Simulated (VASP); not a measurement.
# GaSb in VASP: notebook, part 2 of 2

VASP 6.6.1. Earlier steps stand in the parts before.

**3. Single point, PBE**

This run uses another cell than the first one, of 30.01 Å³/atom.

Input file INCAR:

```
PREC     = Accurate       # precision mode
ENCUT    = 520            # plane-wave cutoff, eV
EDIFF    = 1E-6           # SCF threshold, eV
ISMEAR   = 0              # smearing method
SIGMA    = 0.1            # smearing width, eV
LREAL    = F              # projectors in reciprocal space
LASPH    = T              # aspherical terms in the spheres
NELM     = 80             # most SCF steps
ALGO     = Normal         # electronic algorithm
ISIF     = 2              # what is computed and relaxed
LWAVE    = F              # write WAVECAR
LCHARG   = T              # write CHGCAR
GGA      = PE             # functional
LELF     = T              # ELF
LVHAR    = T            
NBANDS   = 26             # bands
```

Input file KPOINTS:

```
regular mesh
0
Gamma
  12 12 8
```

Input file POSCAR:

```
GaSb
1.0
    3.1077436235      3.1077436235      0.0000000000
   -3.1077436235      3.1077436235      0.0000000000
    0.0000000000      0.0000000000      6.2154872470
Ga Sb
2 2
Direct
    0.0000000000      0.0000000000      0.0000000000
    0.5000000000      0.5000000000      0.5000000000
    0.5000000000      0.0000000000      0.2500000000
    0.0000000000      0.5000000000      0.7500000000
```

Potentials or basis: VASP PAW PBE potentials, release 64 (Ga_d, Sb).

Launch:

```sh
$ cat potpaw_PBE.64/Ga_d/POTCAR potpaw_PBE.64/Sb/POTCAR > POTCAR
$ mpirun -np 1 vasp_std > vasp.out
```

OUTCAR:

```text
PREC = Accurate
   ENCUT = 520
   EDIFF = 1E-6
   ISMEAR = 0
   LREAL = F
   LASPH = T
   NELM = 80
   ISIF = 2
   GGA = PE

 ion  position               nearest neighbor table
   1  0.000  0.000  0.000-   3 2.69   4 2.69   4 2.69   3 2.69
   2  0.500  0.500  0.500-   3 2.69   4 2.69   3 2.69   4 2.69
   3  0.500  0.000  0.250-   1 2.69   2 2.69   2 2.69   1 2.69
   4  0.000  0.500  0.750-   1 2.69   2 2.69   1 2.69   2 2.69

  LATTYP: Found a simple tetragonal cell.
 ALAT       =     4.3950131807
 C/A-ratio  =     1.4142135624

  Lattice vectors:

 A1 = (   3.1077436235,   3.1077436235,   0.0000000000)
 A2 = (  -3.1077436235,   3.1077436235,   0.0000000000)
 A3 = (   0.0000000000,   0.0000000000,   6.2154872470)

Analysis of symmetry for initial positions (statically):
=====================================================================
 Subroutine PRICEL returns following result:

  LATTYP: Found a face centered cubic cell.
 ALAT       =     6.2154872470

  Lattice vectors:

 A1 = (   0.0000000000,  -3.1077436235,  -3.1077436235)
 A2 = (   3.1077436235,   0.0000000000,  -3.1077436235)
 A3 = (   3.1077436235,  -3.1077436235,  -0.0000000000)

   2 primitive cells build up your supercell.

 Routine SETGRP: Setting up the symmetry group for a
 simple tetragonal supercell.

 Subroutine GETGRP returns: Found  8 space group operations
 (whereof  8 operations were pure point group operations)
 out of a pool of 16 trial point group operations.

The static configuration has the point symmetry D_2d.

Analysis of symmetry for dynamics (positions and initial velocities):
=====================================================================
 Subroutine PRICEL returns following result:

  LATTYP: Found a face centered cubic cell.
 ALAT       =     6.2154872470

  Lattice vectors:

 A1 = (   0.0000000000,  -3.1077436235,  -3.1077436235)
 A2 = (   3.1077436235,   0.0000000000,  -3.1077436235)
 A3 = (   3.1077436235,  -3.1077436235,  -0.0000000000)

   2 primitive cells build up your supercell.

 Routine SETGRP: Setting up the symmetry group for a
 simple tetragonal supercell.

 Subroutine GETGRP returns: Found  8 space group operations
 (whereof  8 operations were pure point group operations)
 out of a pool of 16 trial point group operations.

The dynamic configuration has the point symmetry D_2d.

 Subroutine INISYM returns: Found  8 space group operations
 (whereof  8 operations are pure point group operations),
 and found     2 'primitive' translations

----------------------------------------------------------------------------------------

                                     Primitive cell

  volume of cell :      60.0296

  direct lattice vectors                    reciprocal lattice vectors
     0.000000000 -3.107743624 -3.107743624    -0.160888432 -0.160888432 -0.160888432
     3.107743624  0.000000000 -3.107743624     0.160888432  0.160888432 -0.160888432
     3.107743624 -3.107743624 -0.000000000     0.160888432 -0.160888432  0.160888432

  length of vectors
[... 28 lines left out ...]

  Shift w.r.t. Gamma in fractional coordinates (k-lattice)
     0.000000000  0.000000000  0.000000000

 Subroutine IBZKPT returns following result:
 ===========================================

 Found    140 irreducible k-points:

 Following reciprocal coordinates:
            Coordinates               Weight
  0.000000  0.000000  0.000000      1.000000
  0.083333  0.000000  0.000000      4.000000
  0.166667  0.000000  0.000000      4.000000
  0.250000  0.000000  0.000000      4.000000
  0.333333  0.000000  0.000000      4.000000
  0.416667  0.000000  0.000000      4.000000
[... 16 lines left out ...]
  0.333333  0.333333  0.000000      4.000000
  0.416667  0.333333  0.000000      8.000000
 [... further k-points ...]
   k-points           NKPTS =    140   k-points in BZ     NKDIM =    140   number of bands    NBANDS=     26
   number of dos      NEDOS =    301   number of ions     NIONS =      4
   total plane-waves  NPLWV =  62208
   dimension x,y,z NGX =    36 NGY =   36 NGZ =   48
   dimension x,y,z NGXF=    72 NGYF=   72 NGZF=   96
   ions per type =               2   2
   NGX,Y,Z   is equivalent  to a cutoff of  13.62, 13.62, 12.84 a.u.
   NGXF,Y,Z  is equivalent  to a cutoff of  27.23, 27.23, 25.68 a.u.
 SYSTEM =  unknown system
   PREC   = accura    normal or accurate (medium, high low for compatibility)
   ISTART =      0    job   : 0-new  1-cont  2-samecut
   ICHARG =      2    charge: 1-file 2-atom 10-const
   ISPIN  =      1    spin polarized calculation?
   LNONCOLLINEAR =      F non collinear calculations
   LSORBIT =      F    spin-orbit coupling
   LASPH  =      T    aspherical Exc in radial PAW
   ENCUT  =  520.0 eV  38.22 Ry    6.18 a.u.   8.17  8.17 11.56*2*pi/ulx,y,z
   NELM   =     80;   NELMIN=  2; NELMDL= -5     # of ELM steps
   EDIFF  = 0.1E-05   stopping-criterion for ELM
   LREAL  =      F    real-space projection
   EDIFFG = 0.1E-04   stopping-criterion for IOM
   NSW    =      0    number of steps for IOM
   IBRION =     -1    ionic relax: 0-MD 1-quasi-New 2-CG
   NFREE  =      0    steps in history (QN), initial steepest desc. (CG)
   ISIF   =      2    stress and relaxation
   ISYM   =      2    0-nonsym 1-usesym 2-fastsym
   POTIM  = 0.5000    time-step for ionic-motion
   TEBEG  =    0.0;   TEEND  =   0.0 temperature during run
   PSTRESS=    0.0 pullay stress
   NELECT =      36.0000    total number of electrons
   NUPDOWN=      -1.0000    fix difference up-down
   EMIN   =  10.00;   EMAX   =-10.00  energy-range for DOS
   EFERMI =   0.00;   METHOD = LEGACY
   ISMEAR =     0;   SIGMA  =   0.10  broadening in eV -4-tet -1-fermi 0-gaus
   EFERMI_NEDOS =   21; number of points for ismear=-14 and -15
   IALGO  =     38    algorithm
   IMIX   =      4    mixing-type and parameters
     AMIX     =   0.40;   BMIX     =  1.00
     AMIX_MAG =   1.60;   BMIX_MAG =  1.00
  volume/ion in A,a.u.               =      30.01       202.55
  Fermi-wavevector in a.u.,A,eV,Ry     =   1.095747  2.070663 16.336006  1.200663
  Thomas-Fermi vector in A             =   2.232077
   LORBIT       =      0    0 simple, 1 ext, 2 COOP (PROOUT), +10 PAW based schemes
   GGA     = PE    functional components
   LHFCALC =     F    Hartree Fock is set to
   AEXX    =    0.0000 exact exchange contribution
   IVDW    =     0    specifies the selected vdW correction
   LEPSILON=     F    determine dielectric tensor
   LRPA    =     F    only Hartree local field effects (RPA)
 non-spin polarized calculation
 Gauss-broadening in eV      SIGMA  =   0.10
  energy-cutoff  :      520.00
  volume of cell :      120.06
 maximum number of plane-waves:      3256
 NGX is ok and might be reduce to    36

 number of electron      35.9999984 magnetization

 Free energy of the ion-electron system (eV)
  ---------------------------------------------------
  ext. energy  EPLUGINS =         0.00000000
  ---------------------------------------------------
  free energy    TOTEN  =       -14.74714083 eV

  energy without entropy =      -14.74693463  energy(sigma->0) =      -14.74703773

 E-fermi :   4.4599     XC(G=0):  -8.8841

 val. band max:        4.3961918108   @ k =   0.0000   0.0000   0.0000
 cond. band min:       4.7054349528   @ k =   0.5000   0.0000   0.5000
 fundamental gap:      0.3092431421
 Fermi energy:         4.4598933336

 k-point     1 :       0.0000    0.0000    0.0000
  band No.  band energies     occupation
      1     -10.5872      2.00000
      2     -10.5497      2.00000
      3     -10.5497      2.00000
      4     -10.5497      2.00000
      5     -10.5291      2.00000
      6     -10.5291      2.00000
[... 685 lines left out ...]
     25      11.5694      0.00000
     26      11.6593      0.00000

 [... further k-points ...]

------------------------ aborting loop because EDIFF is reached ----------------------------------------

  FORCE on cell =-STRESS in cart. coord.  units (eV):
  Direction    XX          YY          ZZ          XY          YZ          ZX
  --------------------------------------------------------------------------------------
  -------------------------------------------------------------------------------------
  Total        0.0241668      0.0241668      0.0192076      0.0000000     -0.0000000      0.0000000
  in kB        0.3225034      0.3225034      0.2563231      0.0000000     -0.0000000      0.0000000
  external PRESSURE =       0.3004433 kB  Pullay stress =       0.0000000 kB

 VOLUME and BASIS-vectors are now :
 -----------------------------------------------------------------------------
  energy-cutoff  :      520.00
  volume of cell :      120.06
      direct lattice vectors                 reciprocal lattice vectors
     3.107743624  3.107743624  0.000000000     0.160888432  0.160888432  0.000000000
    -3.107743624  3.107743624  0.000000000    -0.160888432  0.160888432  0.000000000
     0.000000000  0.000000000  6.215487247     0.000000000  0.000000000  0.160888432

 POSITION                                       TOTAL-FORCE (eV/Angst)
 -----------------------------------------------------------------------------------
      0.00000      0.00000      0.00000         0.000000      0.000000      0.000000
      0.00000      3.10774      3.10774         0.000000      0.000000     -0.000000
      1.55387      1.55387      1.55387        -0.000000     -0.000000      0.000000
     -1.55387      1.55387      4.66162        -0.000000     -0.000000      0.000000
 -----------------------------------------------------------------------------------
    total drift:                               -0.000000      0.000000      0.000000

  FREE ENERGIE OF THE ION-ELECTRON SYSTEM (eV)
  ---------------------------------------------------
  free  energy   TOTEN  =       -14.7471408328 eV

  energy  without entropy=      -14.7469346340  energy(sigma->0) =      -14.74703773
```

Wall time 3.8 min (1 thread of Intel Xeon Platinum 8488C (Sapphire Rapids), shared host); peak memory 0.51 GiB.

What came out:

* Free energy: -14.7471 eV
* Pressure: 0.0 GPa
* Band gap on the k mesh: zero (filled and empty bands touch)

Caveat: semilocal functionals underestimate gaps, and a narrow one can read as zero; spin-orbit coupling is left out, which moves the levels of the heavy elements.

The gap in the log of VASP goes by the Fermi energy; the results here count the filled bands.